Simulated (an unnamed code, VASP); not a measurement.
## Ga2SbP3: VASP beside the unnamed code

Contents of POSCAR:

```
Ga2SbP3
1.0
    2.5407128373      1.4668812388      5.1853760662
   -2.5407128373      1.4668812388      5.1853760662
    0.0000000000     -2.9337624829      5.1853760647
Ga Sb P
2 1 3
Direct
    0.5979176598      0.5979176598      0.5979176598
    0.4020823402      0.4020823402      0.4020823402
    0.0000000000      0.0000000000      0.0000000000
    0.0000000000      0.5000000000      0.0000000000
    0.5000000000      0.0000000000      0.0000000000
    0.0000000000      0.0000000000      0.5000000000
```

INCAR.step1

```
SYSTEM = Ga2SbP3
ALGO     = Normal         ! electronic algorithm
EDIFF    = 1E-5           ! SCF threshold, eV
ENCUT    = 550            ! plane-wave cutoff, eV
GGA      = PE             ! functional
GGA_COMPAT= .False.      
ISMEAR   = -1             ! smearing method
LASPH    = .True.         ! aspherical terms in the spheres
LCHARG   = .False.        ! write CHGCAR
LREAL    = .False.        ! projectors in reciprocal space
LWAVE    = .True.         ! write WAVECAR
NBANDS   = 32             ! bands
NELM     = 120            ! most SCF steps
PREC     = Accurate       ! precision mode
SIGMA    = 0.03           ! smearing width, eV
```

File INCAR.step2:

```
SYSTEM = Ga2SbP3
ALGO     = Normal         ! electronic algorithm
BPARAM   = 11.95        
CPARAM   = 0.0093       
EDIFF    = 1E-6           ! SCF threshold, eV
ENCUT    = 550            ! plane-wave cutoff, eV
GGA_COMPAT= .False.      
ISIF     = 2              ! what is computed and relaxed
ISMEAR   = -1             ! smearing method
ISTART   = 1            
IVDW_NL  = 2            
LASPH    = .True.         ! aspherical terms in the spheres
LCHARG   = .False.        ! write CHGCAR
LMIXTAU  = .True.       
LREAL    = .False.        ! projectors in reciprocal space
LUSE_VDW = .True.       
LWAVE    = .False.        ! write WAVECAR
METAGGA  = R2SCAN         ! meta-GGA
NBANDS   = 32             ! bands
NELM     = 120            ! most SCF steps
PREC     = Accurate       ! precision mode
SIGMA    = 0.03           ! smearing width, eV
```

The input KPOINTS:

```
k-points
0
Gamma
  8 8 8
  0 0 0
```

Input for the unnamed code:

```yaml
crystal:
  lattice:
    - [2.5407128373, 1.4668812388, 5.1853760662]
    - [-2.5407128373, 1.4668812388, 5.1853760662]
    - [0.0, -2.9337624829, 5.1853760647]
  atoms:
    - { symbol: Ga, position: [0.5979176598, 0.5979176598, 0.5979176598] }
    - { symbol: Ga, position: [0.4020823402, 0.4020823402, 0.4020823402] }
    - { symbol: Sb, position: [0.0, 0.0, 0.0] }
    - { symbol: P, position: [0.0, 0.5, 0.0] }
    - { symbol: P, position: [0.5, 0.0, 0.0] }
    - { symbol: P, position: [0.0, 0.0, 0.5] }
kpoints:
  mp_grid: { grid: [8, 8, 8] }
  band_path:
    path:
      - [0.0, 0.0, 0.0]
      - [0.5, 0.5, 0.5]
      - [0.7799828777, 0.2200171223, 0.5]
      - [0.5, -0.2200171223, 0.2200171223]
      - [0.5, 0.0, 0.0]
      - [0.3600085611, -0.3600085611, 0.0]
      - [0.6399914389, 0.0, 0.3600085611]
      - [0.5, 0.0, 0.5]
    npoints: 1
hamiltonian:
  xc: r2scan
  dispersion: rvv10
scf:
  occupations: { method: fermi_dirac, width: 0.03 }
  n_extra_bands: 5
output:
  forces: true
  stress: true
  eigenvalues: true
  write_density: true
  write_potential: true
  elf: true
  volumetric_format: npy
```

Alike in both runs: task single point; functional r2SCAN; dispersion rVV10; k mesh 8 × 8 × 8; occupations fermi-dirac, width 0.03 eV; no spin polarisation.

```csv
,VASP,unnamed code
version,VASP 6.6.1,unnamed code
potentials or method,"VASP PAW PBE potentials, release 64 (Ga_d, Sb, P)","plane waves, PAW"
plane-wave cutoff (eV),550,500
valence electrons in the cell,46,56
```

The unnamed code gave:

| Item | Value |
| --- | --- |
| pressure (GPa) | 0.1 |
| traceless stress, the component that is largest in VASP (GPa) | 2.09 |
| rms of the force components (eV/Å) | 0.075 |

Problem. Estimate VASP's values.

Solution. Pressure (GPa): 0.1; traceless stress, the component that is largest in VASP (GPa): 2.05; rms of the force components (eV/Å): 0.075.

VASP's potentials were made for PBE, not for r2SCAN. Atom by atom the forces differ by 0.001 eV/Å (rms over components). VASP's potentials hold 46 valence electrons a cell and the unnamed code's 56, so a difference there can come from the potentials and not from the codes.

Spin-orbit coupling is off throughout.

How long it took:

- unnamed code: 24 s of wall time on 2 threads of an AMD EPYC 7R13 (Zen 3), started by `dft run input.yaml --threads 2 --pin off --max-ram 29491MiB --backend cpu --events-out ev --progress --plain --runs-dir out`.

Each time is that of a single run on a shared host, so it is rough. A run may also have computed things that aren't shown. The unnamed code was a development build.
